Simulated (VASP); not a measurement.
Here is a VASP 6.6.1 calculation.

INCAR

```
PREC = Accurate ; ENCUT = 520
EDIFF = 1E-6 ; ISMEAR = 0
SIGMA = 0.05 ; LREAL = F
LASPH = T ; NELM = 100
ALGO = Normal ; ISIF = 2
LWAVE = F ; LCHARG = F
GGA = CA ; NBANDS = 46
```

The input KPOINTS:

```
regular mesh
0
Gamma
  10 10 3
```

Contents of POSCAR:

```
GaN
1.0
   -3.1799996605      0.0000000000      0.0000000000
   -1.5899998302     -2.7539604900      0.0000000000
   -0.6359999321      0.0000000000     10.3320000000
Ga N
4 4
Direct
    0.1520833333      0.3333333333      0.9062500000
    0.2520833333      0.3333333333      0.4062500000
    0.6354166667      0.6666666667      0.1562500000
    0.5354166667      0.6666666667      0.6562500000
    0.3145833333      0.3333333333      0.0937500000
    0.2145833333      0.3333333333      0.5937500000
    0.5979166667      0.6666666667      0.3437500000
    0.4979166667      0.6666666667      0.8437500000
```

Potentials or basis: VASP PAW LDA potentials, release 64 (Ga_d, N).

Command:

```console
$ cat potpaw_LDA.64/Ga_d/POTCAR potpaw_LDA.64/N/POTCAR > POTCAR
$ mpirun -np 1 vasp_std > vasp.out
```

(1) Predict the band gap on the k mesh.

(2) Estimate the pressure.

(3) Estimate the largest force.

## Answers

(1) 1.69 eV, direct.

(2) -4.1 GPa.

(3) 1.031 eV/Å.

Caveat: forces of over 1 eV/Å act on the atoms, so gaps and moduli don't describe the material at rest.

Cost: the LDA single point behind this (8 atoms in its input) took 10 min on one MPI rank of Intel Xeon 6975P-C (Granite Rapids). The host was shared with other jobs, which can slow a run.
